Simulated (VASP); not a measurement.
Set up this calculation in VASP 6.6.1, as the native input.

```yaml
Task: relaxation of cell and atoms
Functional: PBE
Potentials_or_basis: VASP PAW PBE potentials, release 64 (Be, Cd_sv_GW, S)
Cutoff: 630 eV
k_mesh: 4 × 4 × 4
Occupations: gaussian, width 0.2 eV
Spin: no spin polarisation
Dipole_correction: no
Further_INCAR_settings: ALGO = Normal; EDIFF = 1e-07; IBRION = 2; EDIFFG = -0.08; NSW = 36; ISIF = 3
```

The structure of BeCdS4 lies in POSCAR:

```
BeCdS4
1.0
    3.1730426000     -3.3174092400      0.0000000000
    3.1730426000      3.3174092400      0.0000000000
    0.0000000000      0.0000000000      4.8325814900
Be Cd S
1 1 4
Direct
    0.5000000000      0.5000000000      0.5000000000
    0.0000000000      0.0000000000      0.0000000000
    0.7410000000      0.5009999900      0.6729999800
    0.2590000000      0.4990000100      0.6729999800
    0.4990000100      0.2590000000      0.3270000200
    0.5009999900      0.7410000000      0.3270000200
```

The cell was generated, and may not be a known phase.

These files were run (other wordings do the same):

INCAR

```
SYSTEM = BeCdS4
PREC     = Accurate       ! precision mode
ENCUT    = 630            ! plane-wave cutoff, eV
EDIFF    = 1E-7           ! SCF threshold, eV
ISMEAR   = 0              ! smearing method
SIGMA    = 0.2            ! smearing width, eV
LREAL    = .FALSE.        ! projectors in reciprocal space
LASPH    = .TRUE.         ! aspherical terms in the spheres
NELM     = 120            ! most SCF steps
ALGO     = Normal         ! electronic algorithm
ISIF     = 3              ! what is computed and relaxed
LWAVE    = .FALSE.        ! write WAVECAR
LCHARG   = .FALSE.        ! write CHGCAR
GGA      = PE             ! functional
IBRION   = 2              ! ionic algorithm
NSW      = 36             ! ionic steps
EDIFFG   = -0.08          ! ionic threshold
GGA_COMPAT= .FALSE.      
NELMIN   = 4
```

KPOINTS

```
Automatic mesh
0
G
  4 4 4
  0 0 0
```

Potentials or basis: VASP PAW PBE potentials, release 64 (Be, Cd_sv_GW, S).

The run is started by

```bash
$ cat potpaw_PBE.64/Be/POTCAR potpaw_PBE.64/Cd_sv_GW/POTCAR potpaw_PBE.64/S/POTCAR > POTCAR
$ mpirun -np 1 vasp_std > vasp.out
```

Results of the run:

| Quantity | Value |
| --- | --- |
| Relaxed volume | 22.93 Å³/atom |
| Relaxed cell | a = 4.936 Å, b = 4.936 Å, c = 6.314 Å, α = 90.00°, β = 90.00°, γ = 116.58° |
| Space group after relaxing (to 0.1 Å) | C222 (No. 21) |
| Pressure after relaxing | 0.0 GPa |
| Largest force after relaxing | 0.044 eV/Å |
| Band gap on the k mesh | 1.00 eV (least direct gap 1.01 eV) |

Caveat: the volume moved by over 15 % at a fixed basis, so the end points are rough; the relaxation stopped at a loose force limit of 0.08 eV/Å, so its end isn't a converged minimum.

It took 60 min on 1 thread of AMD EPYC 7571, on a shared host, peak memory 0.28 GiB.
